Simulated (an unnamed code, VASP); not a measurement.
**Two plane-wave programs on CdTe**

File INCAR:

```
SYSTEM = CdTe
PREC = Accurate
ENCUT = 500
EDIFF = 1E-6
ISMEAR = 0
SIGMA = 0.05
LREAL = .FALSE.
LASPH = .TRUE.
NELM = 120
ALGO = Normal
ISIF = 2
LWAVE = .FALSE.
LCHARG = .FALSE.
GGA = PE
NBANDS = 16
GGA_COMPAT = .FALSE.
```

File KPOINTS:

```
Automatic mesh
0
G
  8 8 8
  0 0 0
```

The input POSCAR:

```
CdTe
1.0
   -0.1532288346      3.1302461934      3.1302461934
    3.1302461934     -0.1532288346      3.1302461934
    3.1302461934      3.1302461934     -0.1532288346
Cd Te
1 1
Direct
    0.0000000000      0.0000000000      0.0000000000
    0.7500000000      0.7500000000      0.7500000000
```

Input for the unnamed code:

```yaml
crystal:
  lattice:
    - [-0.1532288346, 3.1302461934, 3.1302461934]
    - [3.1302461934, -0.1532288346, 3.1302461934]
    - [3.1302461934, 3.1302461934, -0.1532288346]
  atoms:
    - { symbol: Cd, position: [0.0, 0.0, 0.0] }
    - { symbol: Te, position: [0.75, 0.75, 0.75] }
basis:
  ecutwfc: 420
kpoints:
  mp_grid: { grid: [8, 8, 8] }
hamiltonian:
  xc: pbe
scf:
  occupations: { method: gaussian, width: 0.05 }
output:
  forces: true
  stress: true
  eigenvalues: true
```

Alike in both runs: task single point; functional PBE; k mesh 8 × 8 × 8; occupations gaussian, width 0.05 eV; no spin polarisation.

|  | VASP | unnamed code |
| --- | --- | --- |
| version | VASP 6.6.1 | unnamed code |
| potentials or method | VASP PAW PBE potentials, release 64 (Cd, Te), cutoff 500 eV | scalar-relativistic, plane waves, PAW |
| valence electrons in the cell | 18 | 36 |

|  | VASP | unnamed code | unnamed code less VASP |
| --- | --- | --- | --- |
| gap on the k mesh at the Fermi level (eV) | 0.81 | 0.81 | +0.003 |
| least direct gap on the mesh (eV) | 0.81 | 0.81 | +0.003 |
| pressure (GPa) | 4.9 | 4.7 | -0.15 |
| traceless stress, the component that is largest in VASP (GPa) | 2.52 | 2.49 | -0.032 |
| rms of the force components (eV/Å) | 0.482 | 0.473 | -0.0089 |

Atom by atom the forces differ by 0.009 eV/Å (rms over components). The functional is the same, so the differences come from potentials, cutoffs and numerics. VASP's potentials hold 18 valence electrons a cell and the unnamed code's 36, so a difference there can come from the potentials and not from the codes.

Spin-orbit coupling is off throughout.

How long it took:

- unnamed code: 3.6 s of wall time on 1 thread of an Intel Xeon 6975P-C (Granite Rapids), started by `dft run input.yaml --threads 1 --pin off --max-ram 2560MiB --backend cpu --events-out ev --progress --plain --runs-dir out`.

Each run was timed once on a host shared with other jobs, which can slow it. A time includes anything else that the run computed. The unnamed code was a development build. These times show the scale of the cost.
